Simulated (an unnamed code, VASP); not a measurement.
Two plane-wave programs on In3GaSb2N2

```xyz
8
Lattice="-3.3183 -0.0064 0.0084 -1.6535 -2.8760 0.0037 0.0495 -0.0137 18.2022" Properties=species:S:1:pos:R:3 pbc="T T T"
In   -1.6596   -0.5791    8.7096
In   -1.6725   -0.5846   14.9249
In   -1.7072   -0.5703    2.4040
Ga   -1.6618   -2.5000   17.7669
Sb   -1.7003   -0.5746    5.6135
Sb   -1.6799   -0.5844   12.0117
N    -1.6665   -2.5004   15.8089
N    -1.7137   -0.5703    0.1530
```

Change from the starting cell: cell x1, atoms moved at random (sigma 0.05 Å) and cell strained at random (1.5 %), then relaxed without symmetry.

Alike in both runs: functional PBE; k mesh 8 × 8 × 2; occupations gaussian, width 0.2 eV; no spin polarisation.

The unnamed code relaxed the structure, and its values are those at the end. VASP's run is a single point on that final structure, the one shown.

|  | VASP | unnamed code |
| --- | --- | --- |
| version | VASP 6.6.1 | unnamed code |
| potentials or method | VASP PAW PBE potentials, release 64 (In_d, Ga_d, Sb, N) | scalar-relativistic, plane waves, PAW |
| plane-wave cutoff (eV) | 520 | 420 |
| valence electrons in the cell | 72 | 92 |

|  | VASP | unnamed code | unnamed code less VASP |
| --- | --- | --- | --- |
| gap on the k mesh at the Fermi level (eV) | none | none | - |
| pressure (GPa) | 0.0 | 0.0 | -0.04 |
| rms of the force components (eV/Å) | 0.012 | 0.008 | -0.0044 |

A gap of «none» marks a metal or a gap that the smearing closes. With one functional, cell and mesh, what is left measures potentials, basis and numerics. VASP's potentials hold 72 valence electrons a cell and the unnamed code's 92, so a difference there can come from the potentials and not from the codes.

Neither program's run includes spin-orbit coupling.

How long it took:

|  | unnamed code | VASP |
| --- | --- | --- |
| wall time | 195 s | not given |
| run on | 1 thread | 1 core |
| processor | Intel Xeon 6975P-C (Granite Rapids) | AMD EPYC 7R43 (Zen 3) |
| launch command | `dft run input.yaml --threads 1 --pin off --max-ram 2560MiB --backend cpu --events-out ev --progress --plain --runs-dir out` | `mpirun -np 1 vasp_std > vasp.out` |

Each run was timed once on a host shared with other jobs, which can slow it. The unnamed code's time covers its whole relaxation, of 6 steps. The unnamed code was a development build. These times show the scale of the cost.
